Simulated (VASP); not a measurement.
Runs of VASP 6.6.1 on AcTe. The structure is that of space group P6_3/mmc (No. 194), or close to it. The cells are those of the table. 

```csv
task,cell,k mesh,cutoff (eV),gap on the mesh (eV),pressure (GPa)
single point,"a = 4.415, b = 4.415, c = 8.636 Å, angles 90.0, 90.0, 120.0°, 4 atoms",8 × 8 × 4,520,none,0.1
relaxation of shape and atoms at fixed volume,"relaxed from a = 4.350, b = 4.350, c = 8.836 Å, angles 90.0, 90.0, 120.0°, 4 atoms",8 × 8 × 4,600,none,0.4
single point,"a = 5.111, b = 5.111, c = 7.124 Å, angles 90.0, 90.0, 120.0°, 4 atoms",4 × 4 × 4,520,none,(a)
single point,"a = 4.398, b = 4.398, c = 8.642 Å, angles 90.0, 90.0, 120.0°, 4 atoms",8 × 8 × 4,520,none,0.4
```

Alike in all rows: level PBEsol; potentials or basis VASP PAW PBE potentials, release 64 (Ac, Te); no spin polarisation; smearing gaussian 0.05 eV.

Estimate the missing entries.

(a) -2.0.

Caveats: the PAW data sets were made with another functional, which shifts forces and pressure a little; spin-orbit coupling is left out, which moves the levels of the heavy elements; the stress differs along the axes, from -4 to 2 GPa (at least some runs).

A k mesh can miss the band edges, and the runs leave out spin-orbit coupling on Ac, Te.

A gap of «none» marks levels without a gap at the run's occupations.

Wall-clock times with 4 atoms in the input: PBEsol single point (3 runs), 33 to 74 s each; PBEsol cell relaxation, 3 min. They ran on one MPI rank of AMD EPYC 9R45 (Zen 5). Launch command: `mpirun -np 1 vasp_std > vasp.out`. The times give a sense of scale, and aren't a controlled comparison. The hosts were shared with other jobs, which can slow a run.
